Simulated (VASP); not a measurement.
# Hf6C7 (an interface model) in VASP: single point with PBEsol+D4

Aim: the single point of Hf6C7 (an interface model) with PBEsol+D4.

Program: VASP 6.6.1. These are calculated values, not measurements. Logs are shortened: lines on timing, memory, paths and dates and some standing lists are left out, and cuts for length are marked.

**1. The cell of the first run**

The cell holds layers of an interface, 26 atoms: a = 6.500 Å, b = 6.500 Å, c = 21.875 Å, α = 90.00°, β = 90.00°, γ = 120.00°.

**2. Single point, PBEsol+D4**

INCAR

```
SYSTEM = Hf6C7
PREC = Accurate
ENCUT = 520
EDIFF = 1E-6
ISMEAR = 1
SIGMA = 0.1
LREAL = .FALSE.
LASPH = .TRUE.
NELM = 120
ALGO = Normal
ISIF = 2
LWAVE = .FALSE.
LCHARG = .FALSE.
LDIPOL = .TRUE.
IDIPOL = 3
DIPOL = 0.5 0.5 0.542
GGA = PS
IVDW = 13
NBANDS = 107
GGA_COMPAT = .FALSE.
NELMDL = -8
```

KPOINTS

```
regular mesh
0
G
  4 4 1
  0 0 0
```

POSCAR

```
Hf6C7
1.0
    6.1421701019      2.1277101370      0.0000000000
   -4.9137360814      4.2554202741      0.0000000000
    0.0000000000      0.0000000000     21.8752403943
Hf C
12 14
Direct
    0.3333333333      0.1666666667      0.3199964834
    0.3333333333      0.6666666667      0.3199964834
    0.8333333333      0.1666666667      0.3199964834
    0.8333333333      0.6666666667      0.3199964834
    0.1666666667      0.3333333333      0.4265255526
    0.1691220220      0.8400678847      0.4250442151
    0.6709458627      0.3308779780      0.4250442151
    0.6599321153      0.8290541373      0.4250442151
    0.3542779385      0.1878730176      0.5413622179
    0.3121269824      0.6664049210      0.5413622179
    0.8335950790      0.1457220615      0.5413622179
    0.8333333333      0.6666666667      0.5364195497
    0.2158877108      0.1436822080      0.6443135689
    0.3563177920      0.5722055028      0.6443135689
    0.5000000000      0.0000000000      0.6353034140
    0.6426466288      0.4293624497      0.6366770258
    0.7867158209      0.8573533712      0.6366770258
    0.9277944972      0.2841122892      0.6443135689
    0.0706375503      0.7132841791      0.6366770258
    0.2618748403      0.9539453204      0.6384479884
    0.4038703518      0.3809604625      0.6416375891
    0.5460546796      0.8079295199      0.6384479884
    0.6920704801      0.2381251597      0.6384479884
    0.8333333333      0.6666666667      0.6414826208
    0.9770901108      0.0961296482      0.6416375891
    0.1190395375      0.5229098892      0.6416375891
```

Potentials or basis: VASP PAW PBE potentials, release 64 (Hf_pv, C).

On the command line:

```bash
$ cat potpaw_PBE.64/Hf_pv/POTCAR potpaw_PBE.64/C/POTCAR > POTCAR
$ mpirun -np 1 vasp_std > vasp.out
```

OUTCAR:

```text
SYSTEM = Hf6C7
   PREC = Accurate
   ENCUT = 520
   EDIFF = 1E-6
   ISMEAR = 1
   LREAL = .FALSE.
   LASPH = .TRUE.
   NELM = 120
   ISIF = 2
   GGA = PS
   IVDW = 13
   NELMDL = -8

 ion  position               nearest neighbor table
   1  0.333  0.167  0.320-   6 2.94   7 2.98   5 2.99   2 3.25   2 3.25   3 3.25   3 3.25   4 3.25
                             4 3.25
   2  0.333  0.667  0.320-   8 2.94   6 2.98   5 2.99   1 3.25   1 3.25   4 3.25   4 3.25   3 3.25
                             3 3.25
   3  0.833  0.167  0.320-   7 2.94   8 2.98   5 2.99   4 3.25   4 3.25   1 3.25   1 3.25   2 3.25
                             2 3.25
   4  0.833  0.667  0.320-   8 2.98   7 2.98   6 2.98   3 3.25   3 3.25   2 3.25   2 3.25   1 3.25
                             1 3.25
   5  0.167  0.333  0.427-   1 2.99   2 2.99   3 2.99   9 3.14  11 3.14  10 3.14   6 3.21   8 3.21
                             7 3.21   7 3.29   8 3.29   6 3.29
   6  0.169  0.840  0.425-   1 2.94   4 2.98   2 2.98  12 3.08  10 3.11   9 3.21   5 3.21   8 3.23
                             7 3.23   8 3.27   7 3.27   5 3.29
   7  0.671  0.331  0.425-   3 2.94   4 2.98   1 2.98  12 3.08   9 3.11  11 3.21   5 3.21   8 3.23
                             6 3.23   8 3.27   6 3.27   5 3.29
   8  0.660  0.829  0.425-   2 2.94   4 2.98   3 2.98  12 3.08  11 3.11  10 3.21   5 3.21   7 3.23
                             6 3.23   7 3.27   6 3.27   5 3.29
   9  0.354  0.188  0.541-  13 2.39  21 2.47  20 2.50  16 2.72  15 2.79  23 2.95   7 3.11  12 3.12
                             5 3.14   6 3.21  10 3.26  11 3.26  10 3.26  11 3.26  12 3.39
  10  0.312  0.666  0.541-  14 2.39  26 2.47  22 2.50  19 2.72  15 2.79  20 2.95   6 3.11  12 3.12
                             5 3.14   8 3.21   9 3.26  11 3.26   9 3.26  11 3.26  12 3.39
  11  0.834  0.146  0.541-  18 2.39  25 2.47  23 2.50  17 2.72  15 2.79  22 2.95   8 3.11  12 3.12
                             5 3.14   7 3.21  10 3.26   9 3.26   9 3.26  10 3.26  12 3.39
  12  0.833  0.667  0.536-  24 2.30  17 2.61  16 2.61  19 2.61   8 3.08   7 3.08   6 3.08  11 3.12
                            10 3.12   9 3.12  11 3.39  10 3.39   9 3.39
  13  0.216  0.144  0.644-  21 1.41  20 1.41  25 1.42   9 2.39
  14  0.356  0.572  0.644-  26 1.41  22 1.41  21 1.42  10 2.39
  15  0.500  0.000  0.635-  22 1.42  23 1.42  20 1.42  11 2.79  10 2.79   9 2.79
  16  0.643  0.429  0.637-  24 1.42  21 1.43  23 1.43  12 2.61   9 2.72
  17  0.787  0.857  0.637-  24 1.42  25 1.43  22 1.43  12 2.61  11 2.72
  18  0.928  0.284  0.644-  25 1.41  23 1.41  26 1.42  11 2.39
  19  0.071  0.713  0.637-  24 1.42  26 1.43  20 1.43  12 2.61  10 2.72
  20  0.262  0.954  0.638-  13 1.41  15 1.42  19 1.43   9 2.50  10 2.95
  21  0.404  0.381  0.642-  13 1.41  14 1.42  16 1.43   9 2.47
  22  0.546  0.808  0.638-  14 1.41  15 1.42  17 1.43  10 2.50  11 2.95
  23  0.692  0.238  0.638-  18 1.41  15 1.42  16 1.43  11 2.50   9 2.95
  24  0.833  0.667  0.641-  17 1.42  16 1.42  19 1.42  12 2.30
  25  0.977  0.096  0.642-  18 1.41  13 1.42  17 1.43  11 2.47
  26  0.119  0.523  0.642-  14 1.41  18 1.42  19 1.43  10 2.47

  LATTYP: Found a hexagonal cell.
 ALAT       =     6.5002618399
 C/A-ratio  =     3.3652860351

  Lattice vectors:

 A1 = (   6.1421701019,   2.1277101370,   0.0000000000)
 A2 = (  -4.9137360814,   4.2554202741,   0.0000000000)
 A3 = (   0.0000000000,   0.0000000000,  21.8752403943)

Analysis of symmetry for initial positions (statically):
=====================================================================
 Subroutine PRICEL returns:
 Original cell was already a primitive cell.

 Routine SETGRP: Setting up the symmetry group for a
 hexagonal supercell.

 Subroutine GETGRP returns: Found  3 space group operations
 (whereof  1 operations were pure point group operations)
 out of a pool of 24 trial point group operations.

The static configuration has the point symmetry C_1 .
 The point group associated with its full space group is C_3 .

Analysis of symmetry for dynamics (positions and initial velocities):
=====================================================================
 Subroutine PRICEL returns:
 Original cell was already a primitive cell.

 Routine SETGRP: Setting up the symmetry group for a
 hexagonal supercell.

 Subroutine GETGRP returns: Found  3 space group operations
 (whereof  1 operations were pure point group operations)
 out of a pool of 24 trial point group operations.

The dynamic configuration has the point symmetry C_1 .
 The point group associated with its full space group is C_3 .

 Subroutine INISYM returns: Found  3 space group operations
 (whereof  1 operations are pure point group operations),
 and found     1 'primitive' translations

----------------------------------------------------------------------------------------

                                     Primitive cell

  volume of cell :     800.4702

  direct lattice vectors                    reciprocal lattice vectors
[... 78 lines left out ...]

  Length of vectors
     0.044409770  0.044409770  0.045713783

  Shift w.r.t. Gamma in fractional coordinates (k-lattice)
     0.000000000  0.000000000  0.000000000

 Subroutine IBZKPT returns following result:
 ===========================================

 Found      4 irreducible k-points:

 Following reciprocal coordinates:
            Coordinates               Weight
  0.000000  0.000000  0.000000      1.000000
  0.250000 -0.000000  0.000000      6.000000
  0.500000 -0.000000  0.000000      3.000000
  0.250000  0.250000  0.000000      6.000000
   k-points           NKPTS =      4   k-points in BZ     NKDIM =      4   number of bands    NBANDS=    107
   number of dos      NEDOS =    301   number of ions     NIONS =     26
   total plane-waves  NPLWV = 387072
   dimension x,y,z NGX =    48 NGY =   48 NGZ =  168
   dimension x,y,z NGXF=    96 NGYF=   96 NGZF=  336
   ions per type =              12  14
   NGX,Y,Z   is equivalent  to a cutoff of  12.28, 12.28, 12.77 a.u.
   NGXF,Y,Z  is equivalent  to a cutoff of  24.55, 24.55, 25.54 a.u.
 SYSTEM =  Hf6C7
   PREC   = accura    normal or accurate (medium, high low for compatibility)
   ISTART =      0    job   : 0-new  1-cont  2-samecut
   ICHARG =      2    charge: 1-file 2-atom 10-const
   ISPIN  =      1    spin polarized calculation?
   LNONCOLLINEAR =      F non collinear calculations
   LSORBIT =      F    spin-orbit coupling
   LASPH  =      T    aspherical Exc in radial PAW
   ENCUT  =  520.0 eV  38.22 Ry    6.18 a.u.  12.09 12.09 40.67*2*pi/ulx,y,z
   NELM   =    120;   NELMIN=  2; NELMDL= -8     # of ELM steps
   EDIFF  = 0.1E-05   stopping-criterion for ELM
   LREAL  =      F    real-space projection
   EDIFFG = 0.1E-04   stopping-criterion for IOM
   NSW    =      0    number of steps for IOM
[... 5 lines left out ...]
   TEBEG  =    0.0;   TEEND  =   0.0 temperature during run
   PSTRESS=    0.0 pullay stress
   NELECT =     176.0000    total number of electrons
   NUPDOWN=      -1.0000    fix difference up-down
   EMIN   =  10.00;   EMAX   =-10.00  energy-range for DOS
   EFERMI =   0.00;   METHOD = LEGACY
   ISMEAR =     1;   SIGMA  =   0.10  broadening in eV -4-tet -1-fermi 0-gaus
   EFERMI_NEDOS =   21; number of points for ismear=-14 and -15
   IALGO  =     38    algorithm
   IMIX   =      4    mixing-type and parameters
     AMIX     =   0.40;   BMIX     =  1.00
     AMIX_MAG =   1.60;   BMIX_MAG =  1.00
  volume/ion in A,a.u.               =      30.79       207.76
  Fermi-wavevector in a.u.,A,eV,Ry     =   0.988092  1.867223 13.283716  0.976326
  Thomas-Fermi vector in A             =   2.119593
   LORBIT       =      0    0 simple, 1 ext, 2 COOP (PROOUT), +10 PAW based schemes
   GGA     = PS    functional components
   LHFCALC =     F    Hartree Fock is set to
   AEXX    =    0.0000 exact exchange contribution
   IVDW    =    13    specifies the selected vdW correction
   LEPSILON=     F    determine dielectric tensor
   LRPA    =     F    only Hartree local field effects (RPA)
 non-spin polarized calculation
 Methfessel and Paxton  Order N= 1 SIGMA  =   0.10
  energy-cutoff  :      520.00
  volume of cell :      800.47
 maximum number of plane-waves:     21565
   NGX = 25   NGY = 25   NGZ = 81

 dipolmoment           0.000000      0.000000      1.942998 electrons x Angstroem

 number of electron     176.0000001 magnetization

 dipolmoment           0.000000      0.000000     -0.140189 electrons x Angstroem

 Free energy of the ion-electron system (eV)
  ---------------------------------------------------
  ext. energy  EPLUGINS =         0.00000000
  ---------------------------------------------------
  free energy    TOTEN  =      -255.41436145 eV

  energy without entropy =     -255.42364956  energy(sigma->0) =     -255.41745749

 E-fermi :   0.4220     XC(G=0):  -5.8833

 val. band max:        0.3440518329   @ k =   0.0000   0.0000   0.0000
 cond. band min:       0.4224380382   @ k =   0.5000  -0.0000   0.0000
 fundamental gap:      0.0783862053
 Fermi energy:         0.4220451927

 k-point     1 :       0.0000    0.0000    0.0000
  band No.  band energies     occupation
      1     -30.6625      2.00000
      2     -30.5886      2.00000
      3     -30.5852      2.00000
      4     -30.5852      2.00000
      5     -30.5514      2.00000
      6     -30.5514      2.00000
[... 401 lines left out ...]
     99       1.6791     -0.00000
    100       1.8267     -0.00000
 [bands above 100 left out]

------------------------ aborting loop because EDIFF is reached ----------------------------------------

 vacuum level on the upper side and lower side of the slab       (xc-potential included)        -0.637        -0.068

  DFT-D4 for vdW energy calculation

  Edisp (eV):   -2.12397

  FORCE on cell =-STRESS in cart. coord.  units (eV):
  Direction    XX          YY          ZZ          XY          YZ          ZX
  --------------------------------------------------------------------------------------
  -------------------------------------------------------------------------------------
  Total      -2.12223    -2.12223    -1.16446     0.00000     0.00000     0.00000
  in kB      -4.24775    -4.24775    -2.33072     0.00000     0.00000     0.00000
  external pressure =       -3.61 kB  Pullay stress =        0.00 kB

 VOLUME and BASIS-vectors are now :
 -----------------------------------------------------------------------------
  energy-cutoff  :      520.00
  volume of cell :      800.47
      direct lattice vectors                 reciprocal lattice vectors
     6.142170102  2.127710137  0.000000000     0.116292076  0.134282523  0.000000000
    -4.913736081  4.255420274  0.000000000    -0.058146038  0.167853154  0.000000000
     0.000000000  0.000000000 21.875240394     0.000000000  0.000000000  0.045713783

 POSITION                                       TOTAL-FORCE (eV/Angst)
 -----------------------------------------------------------------------------------
      1.22843      1.41847      7.00000         0.016904      0.120241      0.017166
     -1.22843      3.54618      7.00000        -0.112584     -0.045481      0.017166
      4.29952      2.48233      7.00000         0.095680     -0.074760      0.017166
      1.84265      4.61004      7.00000         0.000000      0.000000      0.043050
     -0.61422      1.77309      9.33035         0.000000      0.000000      0.014763
     -3.08910      3.93468      9.29794        -0.009981     -0.015184     -0.012086
[... 18 lines left out ...]
      5.52910      2.48804     14.03598        -0.030305     -0.035565     -0.014545
     -1.83828      2.47848     14.03598        -0.015648      0.044027     -0.014545
 -----------------------------------------------------------------------------------
    total drift:                                0.000000      0.000000     -0.001144

  FREE ENERGIE OF THE ION-ELECTRON SYSTEM (eV)
  ---------------------------------------------------
  free  energy   TOTEN  =      -257.5383303078 eV

  energy  without entropy=     -257.5476184230  energy(sigma->0) =     -257.54142635

 vacuum level on the upper side and lower side of the slab         3.873         4.454
```

Wall time 41 min (1 thread of Oxide Virtual Turin-like, shared host); peak memory 0.86 GiB.

What came out:

```
Free energy                : -257.5383 eV
Largest force              : 0.123 eV/Å
Band gap on the k mesh     : zero (bands 88 and 89 overlap by 0.70 eV)
Dispersion energy per atom : -0.082 eV
```

Forces on the atoms (eV/Å):
```
Hf   0.017  0.120  0.017
Hf  -0.113 -0.045  0.017
Hf   0.096 -0.075  0.017
Hf   0.000  0.000  0.043
Hf   0.000  0.000  0.015
Hf  -0.010 -0.015 -0.012
Hf  -0.008  0.016 -0.012
Hf   0.018 -0.001 -0.012
Hf  -0.003 -0.034  0.042
Hf   0.031  0.014  0.042
Hf  -0.028  0.019  0.042
Hf   0.000  0.000  0.079
C    0.014  0.013 -0.002
C   -0.018  0.005 -0.002
C    0.000  0.000 -0.038
C   -0.035  0.022 -0.047
C    0.036  0.019 -0.047
C    0.004 -0.018 -0.002
C   -0.001 -0.041 -0.047
C    0.010  0.013 -0.001
C    0.046 -0.008 -0.015
C   -0.016  0.003 -0.001
C    0.006 -0.015 -0.001
C    0.000  0.000 -0.046
C   -0.030 -0.036 -0.015
C   -0.016  0.044 -0.015
```

Caveat: the PAW data sets were made with another functional, which shifts forces and pressure a little; spin-orbit coupling is left out, which moves the levels of the heavy elements.

The gap in the log of VASP goes by the Fermi energy; the results here count the filled bands.